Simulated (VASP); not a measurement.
# Al2Ru (P1) in VASP: single point with PBEsol

Aim: the single point of Al2Ru with PBEsol.

All numbers are computed with VASP 6.6.1; they aren't measurements. Logs are shortened: lines on timing, memory, paths and dates and some standing lists are left out, and cuts for length are marked.

## Step 1: The cell of the first run

The typed cell holds 3 atoms: a = 4.755 Å, b = 4.755 Å, c = 4.755 Å, α = 141.68°, β = 141.68°, γ = 55.32°.

## Step 2: Single point, PBEsol (all Al atoms moved 0.04 Å in one direction)

Input file INCAR:

```
PREC     = Accurate       # precision mode
ENCUT    = 500            # plane-wave cutoff, eV
EDIFF    = 1E-6           # SCF threshold, eV
ISMEAR   = 0              # smearing method
SIGMA    = 0.15           # smearing width, eV
LREAL    = False          # projectors in reciprocal space
LASPH    = True           # aspherical terms in the spheres
NELM     = 120            # most SCF steps
ALGO     = Normal         # electronic algorithm
ISIF     = 2              # what is computed and relaxed
LWAVE    = False          # write WAVECAR
LCHARG   = True           # write CHGCAR
GGA      = PS             # functional
LELF     = True           # ELF
LVHAR    = True         
NBANDS   = 17             # bands
GGA_COMPAT= False
```

Input file KPOINTS:

```
regular mesh
0
Gamma
  16 16 16
```

Input file POSCAR:

```
Al2Ru
1.0
   -1.5606788815      1.5606788815      4.2115520768
    1.5606788815     -1.5606788815      4.2115520768
    1.5606788815      1.5606788815     -4.2115520768
Al Ru
2 1
Direct
    0.6568584273      0.6558543675     -0.0026411166
    0.3387062623      0.3377022025     -0.0026411166
    0.0044353104      0.0064434301      0.0052822332
```

Potentials or basis: VASP PAW PBE potentials, release 64 (Al, Ru_pv).

Launch:

```console
$ cat potpaw_PBE.64/Al/POTCAR potpaw_PBE.64/Ru_pv/POTCAR > POTCAR
$ mpirun -np 1 vasp_std > vasp.out
```

OUTCAR:

```text
PREC = Accurate
   ENCUT = 500
   EDIFF = 1E-6
   ISMEAR = 0
   LREAL = False
   LASPH = True
   NELM = 120
   ISIF = 2
   GGA = PS

 ion  position               nearest neighbor table
   1  0.657  0.656  0.997-   3 2.55   3 2.56   3 2.57   3 2.58   2 2.68   2 2.69   2 2.69   2 2.69
                             2 2.69   3 2.91
   2  0.339  0.338  0.997-   3 2.59   3 2.59   3 2.61   3 2.62   1 2.68   1 2.69   1 2.69   1 2.69
                             1 2.69   3 2.84
   3  0.004  0.006  0.005-   1 2.55   1 2.56   1 2.57   1 2.58   2 2.59   2 2.59   2 2.61   2 2.62
                             2 2.84   1 2.91

  LATTYP: Found a body centered tetragonal cell.
 ALAT       =     3.1213577630
 C/A-ratio  =     2.6985385185

  Lattice vectors:

 A1 = (  -1.5606788815,   1.5606788815,   4.2115520768)
 A2 = (   1.5606788815,  -1.5606788815,   4.2115520768)
 A3 = (   1.5606788815,   1.5606788815,  -4.2115520768)

Analysis of symmetry for initial positions (statically):
=====================================================================
 Subroutine PRICEL returns:
 Original cell was already a primitive cell.

 Routine SETGRP: Setting up the symmetry group for a
 body centered tetragonal supercell.

 Subroutine GETGRP returns: Found  1 space group operations
 (whereof  1 operations were pure point group operations)
 out of a pool of 16 trial point group operations.

The static configuration has the point symmetry C_1 .

Analysis of symmetry for dynamics (positions and initial velocities):
=====================================================================
 Subroutine PRICEL returns:
 Original cell was already a primitive cell.

 Routine SETGRP: Setting up the symmetry group for a
 body centered tetragonal supercell.

 Subroutine GETGRP returns: Found  1 space group operations
 (whereof  1 operations were pure point group operations)
 out of a pool of 16 trial point group operations.

The dynamic configuration has the point symmetry C_1 .

 Subroutine INISYM returns: Found  1 space group operations
 (whereof  1 operations are pure point group operations),
 and found     1 'primitive' translations

----------------------------------------------------------------------------------------

                                     Primitive cell

  volume of cell :      41.0326

  direct lattice vectors                    reciprocal lattice vectors
    -1.560678881  1.560678881  4.211552077     0.000000000  0.320373400  0.118721077
     1.560678881 -1.560678881  4.211552077     0.320373400  0.000000000  0.118721077
     1.560678881  1.560678881 -4.211552077     0.320373400  0.320373400  0.000000000

  length of vectors
     4.754851001  4.754851001  4.754851001     0.341663299  0.341663299  0.453076408

  position of ions in fractional coordinates (direct lattice)
     0.656858427  0.655854367  0.997358883
     0.338706262  0.337702202  0.997358883
     0.004435310  0.006443430  0.005282233

  ion indices of the primitive-cell ions
   primitive index   ion index
                 1           1
                 2           2
                 3           3

----------------------------------------------------------------------------------------

 KPOINTS: regular mesh

Automatic generation of k-mesh.
 Grid dimensions read from file:
 generate k-points for:   16   16   16

 Generating k-lattice:

  Cartesian coordinates                     Fractional coordinates (reciprocal lattice)
     0.000000000  0.020023338  0.007420067     0.062500000  0.000000000  0.000000000
     0.020023338  0.000000000  0.007420067     0.000000000  0.062500000  0.000000000
     0.020023338  0.020023338  0.000000000     0.000000000  0.000000000  0.062500000

  Length of vectors
     0.021353956  0.021353956  0.028317275

  Shift w.r.t. Gamma in fractional coordinates (k-lattice)
     0.000000000  0.000000000  0.000000000

 Subroutine IBZKPT returns following result:
 ===========================================

 Found   2052 irreducible k-points:

 Following reciprocal coordinates:
            Coordinates               Weight
  0.000000  0.000000  0.000000      1.000000
  0.062500 -0.000000  0.000000      2.000000
 -0.000000  0.062500  0.000000      2.000000
 -0.000000  0.062500 -0.062500      2.000000
  0.062500 -0.000000 -0.062500      2.000000
  0.125000 -0.000000  0.000000      2.000000
[... 16 lines left out ...]
  0.000000  0.375000  0.000000      2.000000
  0.000000  0.375000 -0.375000      2.000000
 [... further k-points ...]
   k-points           NKPTS =   2052   k-points in BZ     NKDIM =   2052   number of bands    NBANDS=     17
   number of dos      NEDOS =    301   number of ions     NIONS =      3
   total plane-waves  NPLWV =  46656
   dimension x,y,z NGX =    36 NGY =   36 NGZ =   36
   dimension x,y,z NGXF=    72 NGYF=   72 NGZF=   72
   ions per type =               2   1
   NGX,Y,Z   is equivalent  to a cutoff of  12.59, 12.59, 12.59 a.u.
   NGXF,Y,Z  is equivalent  to a cutoff of  25.17, 25.17, 25.17 a.u.
 SYSTEM =  unknown system
   PREC   = accura    normal or accurate (medium, high low for compatibility)
   ISTART =      0    job   : 0-new  1-cont  2-samecut
   ICHARG =      2    charge: 1-file 2-atom 10-const
   ISPIN  =      1    spin polarized calculation?
   LNONCOLLINEAR =      F non collinear calculations
   LSORBIT =      F    spin-orbit coupling
   LASPH  =      T    aspherical Exc in radial PAW
   ENCUT  =  500.0 eV  36.75 Ry    6.06 a.u.   8.67  8.67  8.67*2*pi/ulx,y,z
   NELM   =    120;   NELMIN=  2; NELMDL= -5     # of ELM steps
   EDIFF  = 0.1E-05   stopping-criterion for ELM
   LREAL  =      F    real-space projection
   EDIFFG = 0.1E-04   stopping-criterion for IOM
   NSW    =      0    number of steps for IOM
   IBRION =     -1    ionic relax: 0-MD 1-quasi-New 2-CG
   NFREE  =      0    steps in history (QN), initial steepest desc. (CG)
   ISIF   =      2    stress and relaxation
   ISYM   =      2    0-nonsym 1-usesym 2-fastsym
   POTIM  = 0.5000    time-step for ionic-motion
   TEBEG  =    0.0;   TEEND  =   0.0 temperature during run
   PSTRESS=    0.0 pullay stress
   NELECT =      20.0000    total number of electrons
   NUPDOWN=      -1.0000    fix difference up-down
   EMIN   =  10.00;   EMAX   =-10.00  energy-range for DOS
   EFERMI =   0.00;   METHOD = LEGACY
   ISMEAR =     0;   SIGMA  =   0.15  broadening in eV -4-tet -1-fermi 0-gaus
   EFERMI_NEDOS =   21; number of points for ismear=-14 and -15
   IALGO  =     38    algorithm
   IMIX   =      4    mixing-type and parameters
     AMIX     =   0.40;   BMIX     =  1.00
     AMIX_MAG =   1.60;   BMIX_MAG =  1.00
  volume/ion in A,a.u.               =      13.68        92.30
  Fermi-wavevector in a.u.,A,eV,Ry     =   1.288373  2.434673 22.584391  1.659906
  Thomas-Fermi vector in A             =   2.420331
   LORBIT       =      0    0 simple, 1 ext, 2 COOP (PROOUT), +10 PAW based schemes
   GGA     = PS    functional components
   LHFCALC =     F    Hartree Fock is set to
   AEXX    =    0.0000 exact exchange contribution
   IVDW    =     0    specifies the selected vdW correction
   LEPSILON=     F    determine dielectric tensor
   LRPA    =     F    only Hartree local field effects (RPA)
 non-spin polarized calculation
 Gauss-broadening in eV      SIGMA  =   0.15
  energy-cutoff  :      500.00
  volume of cell :       41.03
 maximum number of plane-waves:      1060
   NGX = 17   NGY = 17   NGZ = 17

 number of electron      20.0000001 magnetization

 Free energy of the ion-electron system (eV)
  ---------------------------------------------------
  ext. energy  EPLUGINS =         0.00000000
  ---------------------------------------------------
  free energy    TOTEN  =       -20.32342798 eV

  energy without entropy =      -20.32023010  energy(sigma->0) =      -20.32182904

 E-fermi :  10.5368     XC(G=0): -12.0308

 val. band max:       10.5049095202   @ k =  -0.0625  -0.0625  -0.1875
 cond. band min:      10.5485052604   @ k =   0.2500  -0.1875  -0.0625
 fundamental gap:      0.0435957402
 Fermi energy:        10.5368336097

 k-point     1 :       0.0000    0.0000    0.0000
  band No.  band energies     occupation
      1     -32.0296      2.00000
      2     -32.0294      2.00000
      3     -31.9453      2.00000
      4      -0.3839      2.00000
      5       5.1092      2.00000
      6       6.7062      2.00000
[... 9 lines left out ...]
     16      16.8084      0.00000
     17      18.2960      0.00000

 k-point     2 :       0.0625   -0.0000    0.0000
  band No.  band energies     occupation
      1     -32.0347      2.00000
      2     -32.0290      2.00000
      3     -31.9448      2.00000
      4      -0.3104      2.00000
      5       5.1429      2.00000
      6       6.7321      2.00000
[... 9 lines left out ...]
     16      17.1333      0.00000
     17      18.9447      0.00000

 k-point     3 :      -0.0000    0.0625    0.0000
  band No.  band energies     occupation
      1     -32.0346      2.00000
      2     -32.0292      2.00000
      3     -31.9448      2.00000
      4      -0.3104      2.00000
      5       5.1429      2.00000
      6       6.7321      2.00000
[... 9 lines left out ...]
     16      17.1287      0.00000
     17      18.9451      0.00000

 k-point     4 :      -0.0000    0.0625   -0.0625
  band No.  band energies     occupation
      1     -32.0347      2.00000
      2     -32.0290      2.00000
      3     -31.9448      2.00000
      4      -0.3104      2.00000
      5       5.1429      2.00000
      6       6.7321      2.00000
[... 9 lines left out ...]
     16      17.1334      0.00000
     17      18.9448      0.00000
[... 343 lines left out ...]
      1     -32.1437      2.00000
      2     -32.0195      2.00000
      3     -31.9343      2.00000
      4       2.0663      2.00000
      5       5.0719      2.00000
      6       6.1698      2.00000
[... 9 lines left out ...]
     16      20.2589      0.00000
     17      20.7156      0.00000

 k-point    23 :       0.0000    0.3750    0.0000
  band No.  band energies     occupation
      1     -32.1436      2.00000
      2     -32.0197      2.00000
      3     -31.9343      2.00000
      4       2.0662      2.00000
      5       5.0720      2.00000
      6       6.1697      2.00000
[... 9 lines left out ...]
     16      20.2583      0.00000
     17      20.7164      0.00000

 k-point    24 :       0.0000    0.3750   -0.3750
  band No.  band energies     occupation
      1     -32.1437      2.00000
      2     -32.0195      2.00000
      3     -31.9343      2.00000
      4       2.0663      2.00000
      5       5.0721      2.00000
      6       6.1687      2.00000
[... 9 lines left out ...]
     16      20.2591      0.00000
     17      20.7165      0.00000

 [... further k-points ...]
[... 5 lines left out ...]
  --------------------------------------------------------------------------------------
  -------------------------------------------------------------------------------------
  Total        0.0533831      0.0557884      0.0412469      0.0043902      0.0072329      0.0160718
  in kB        2.0844199      2.1783381      1.6105431      0.1714203      0.2824185      0.6275456
  external PRESSURE =       1.9577670 kB  Pullay stress =       0.0000000 kB

 VOLUME and BASIS-vectors are now :
 -----------------------------------------------------------------------------
  energy-cutoff  :      500.00
  volume of cell :       41.03
      direct lattice vectors                 reciprocal lattice vectors
    -1.560678881  1.560678881  4.211552077     0.000000000  0.320373400  0.118721077
     1.560678881 -1.560678881  4.211552077     0.320373400  0.000000000  0.118721077
     1.560678881  1.560678881 -4.211552077     0.320373400  0.320373400  0.000000000

 POSITION                                       TOTAL-FORCE (eV/Angst)
 -----------------------------------------------------------------------------------
      1.55499      1.55812      1.32813         0.084203      0.037850      0.147367
      1.55499      1.55812     -1.35170         0.068895      0.030969      0.144641
      0.01138      0.00511      0.02357        -0.153099     -0.068819     -0.292009
 -----------------------------------------------------------------------------------
    total drift:                                0.000040      0.000013      0.000169

  FREE ENERGIE OF THE ION-ELECTRON SYSTEM (eV)
  ---------------------------------------------------
  free  energy   TOTEN  =       -20.3234279752 eV

  energy  without entropy=      -20.3202301017  energy(sigma->0) =      -20.32182904
```

It took 49 min on 1 thread of Intel Xeon 8259CL, shared host; peak memory 1.3 GiB.

What came out:

| Quantity | Value |
| --- | --- |
| Free energy | -20.3234 eV |
| Pressure | 0.2 GPa |
| Largest force | 0.337 eV/Å |
| Band gap on the k mesh | zero (bands 10 and 11 overlap by 0.14 eV) |

Forces in eV/Å, atoms in the order of the input:
```
Al   0.084  0.038  0.147
Al   0.069  0.031  0.145
Ru  -0.153 -0.069 -0.292
```

Levels at points of the mesh, in eV from the Fermi level:
| k point | band 6 | band 7 | band 8 | band 9 | band 10 | band 11 | band 12 | band 13 | band 14 | band 15 |
| --- | --- | --- | --- | --- | --- | --- | --- | --- | --- | --- |
| (0.00, 0.00, 0.00) | -3.83 | -1.99 | -1.99 | -1.93 | -0.96 | 2.44 | 4.67 | 6.11 | 6.11 | 6.27 |
| (0.50, 0.00, 0.00) | -4.61 | -2.93 | -2.73 | -2.55 | -1.42 | 0.59 | 3.09 | 5.15 | 7.00 | 8.47 |
| (0.00, 0.50, 0.00) | -4.61 | -2.93 | -2.72 | -2.55 | -1.42 | 0.59 | 3.09 | 5.15 | 7.00 | 8.49 |
| (0.00, 0.50, 0.50) | -4.61 | -2.92 | -2.73 | -2.55 | -1.42 | 0.59 | 3.09 | 5.15 | 7.00 | 8.47 |
| (0.50, 0.00, 0.50) | -4.61 | -2.92 | -2.73 | -2.55 | -1.42 | 0.59 | 3.09 | 5.15 | 7.00 | 8.49 |
| (0.50, 0.50, 0.00) | -3.51 | -3.37 | -3.08 | -1.26 | -0.34 | 0.28 | 1.85 | 2.05 | 4.80 | 5.35 |
| (0.00, 0.00, 0.50) | -3.51 | -3.37 | -3.08 | -1.26 | -0.34 | 0.28 | 1.85 | 2.05 | 4.80 | 5.35 |
| (0.50, 0.50, 0.50) | -3.99 | -2.61 | -1.55 | -1.54 | -0.93 | 3.16 | 3.16 | 6.32 | 6.54 | 8.54 |

Caveat: the cell differs from its parent crystal (all Al atoms moved 0.04 Å in one direction); the PAW data sets were made with another functional, which shifts forces and pressure a little.
